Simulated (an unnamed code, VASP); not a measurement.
## SrO in VASP and in the unnamed code

Contents of INCAR:

```
SYSTEM = SrO
ALGO = Normal
EDIFF = 1E-6
ENCUT = 600
GGA_COMPAT = .FALSE.
ISIF = 2
ISMEAR = 0
LASPH = .TRUE.
LCHARG = .FALSE.
LREAL = .FALSE.
LWAVE = .FALSE.
NBANDS = 15
NELM = 120
PREC = Accurate
SIGMA = 0.01
```

KPOINTS

```
k-points
0
G
  8 8 8
  0 0 0
```

File POSCAR:

```
SrO
1.0
    0.0000000000      2.5321975707      2.5321975707
    2.5321975707      0.0000000000      2.5321975707
    2.5321975707      2.5321975707      0.0000000000
Sr O
1 1
Direct
    0.5000000000      0.5000000000      0.5000000000
    0.0000000000      0.0000000000      0.0000000000
```

Input for the unnamed code:

```yaml
crystal:
  lattice:
    - [0.0, 2.5321975707, 2.5321975707]
    - [2.5321975707, 0.0, 2.5321975707]
    - [2.5321975707, 2.5321975707, 0.0]
  atoms:
    - { symbol: Sr, position: [0.5, 0.5, 0.5] }
    - { symbol: O, position: [0.0, 0.0, 0.0] }
kpoints:
  mp_grid: { grid: [8, 8, 8] }
scf:
  occupations: { method: fixed }
  convergence: { dr2_threshold: 1.0e-10 }
hamiltonian:
  xc: lda
  pseudopotentials: { kind: paw }
output:
  forces: true
  stress: true
  eigenstates:
    kpoints:
      - [0.0, 0.0, 0.0]
      - [0.0, -0.5, -0.5]
      - [-0.5, 0.0, -0.5]
      - [-0.5, -0.5, 0.0]
      - [-0.5, 0.0, 0.0]
      - [0.0, -0.5, 0.0]
      - [0.0, 0.0, -0.5]
      - [-0.5, -0.5, -0.5]
  eigenvalues: true
```

Change from the starting cell: unstrained, PAW files.

Alike in both runs: task single point; functional LDA; k mesh 8 × 8 × 8; no spin polarisation.

|  | VASP | unnamed code |
| --- | --- | --- |
| version | VASP 6.6.1 | unnamed code |
| potentials or method | VASP PAW LDA potentials, release 64 (Sr_sv, O) | PAW with the unnamed code's default frozen-core files, scalar-relativistic |
| plane-wave cutoff (eV) | 600 | 420 |
| occupations | gaussian, width 0.01 eV | fixed |
| valence electrons in the cell | 16 | 16 |

```csv
,VASP,unnamed code,unnamed code less VASP
gap on the k mesh at the Fermi level (eV),3.06,3.12,+0.062
pressure (GPa),0.7,0.0,-0.73
```

LDA's correlation is that of Perdew and Zunger in VASP and of Perdew and Wang (1992) in the unnamed code.

Cost of the runs:

|  | VASP | unnamed code |
| --- | --- | --- |
| wall time | not given | 1.2 s |
| run on | 1 core | 1 thread |
| processor | Intel Xeon Platinum 8259CL (Skylake/Cascade Lake) | Arm Neoverse V1 |
| launch command | `mpirun -np 1 vasp_std > vasp.out` | `dft run input.yaml --threads 1 --pin off --max-ram 3072MiB --backend cpu --events-out ev --progress --plain --runs-dir out` |

Each run was timed once on a shared host, so it is rough. A time includes anything else that the run computed. The unnamed code was a development build. These times show the scale of the cost.
